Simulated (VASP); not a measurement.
Set up this calculation in VASP 6.6.1, as the native input.

```
Task                   : single point
Functional             : PBE
Potentials or basis    : VASP PAW PBE potentials, release 64 (S, Sn_d)
Cutoff                 : 400 eV
k mesh                 : 12 × 12 × 1
Occupations            : gaussian, width 0.04 eV
Spin                   : no spin polarisation
Dipole correction      : yes
Further INCAR settings : ALGO = Normal; EDIFF = 1e-06; NBANDS = 20; NELMDL = -8
```

The structure of SnS2 lies in POSCAR:

```
SnS2
1.0
    3.7248276278      0.0000000000      0.0000000000
   -1.8624138139      3.2257953504      0.0000000000
    0.0000000000      0.0000000000     24.1800000000
S Sn
2 1
Direct
    0.3333333333      0.6666666667      0.3043330264
    0.6666666667      0.3333333333      0.4259825306
    0.0000000000      0.0000000000      0.3651321242
```

One way to write it, as run:

INCAR

```
PREC = Accurate
ENCUT = 400
EDIFF = 1E-6
ISMEAR = 0
SIGMA = 0.04
LREAL = F
LASPH = T
NELM = 120
ALGO = Normal
ISIF = 2
LWAVE = F
LCHARG = F
LDIPOL = T
IDIPOL = 3
DIPOL = 0.5 0.5 0.365
GGA = PE
NBANDS = 20
GGA_COMPAT = F
NELMDL = -8
```

KPOINTS

```
regular mesh
0
Gamma
  12 12 1
```

Potentials or basis: VASP PAW PBE potentials, release 64 (S, Sn_d).

Run with:

```sh
$ cat potpaw_PBE.64/S/POTCAR potpaw_PBE.64/Sn_d/POTCAR > POTCAR
$ mpirun -np 1 vasp_std > vasp.out
```

It gave:

| Item | Value |
| --- | --- |
| Largest force | 0.013 eV/Å |
| Band gap on the k mesh | 1.58 eV (least direct gap 1.80 eV) |

Caveat: spin-orbit coupling is left out, which moves the levels of the heavy elements.

It took 87 s on 1 thread of Intel Xeon 8481C (shared host), peak memory 0.31 GiB.
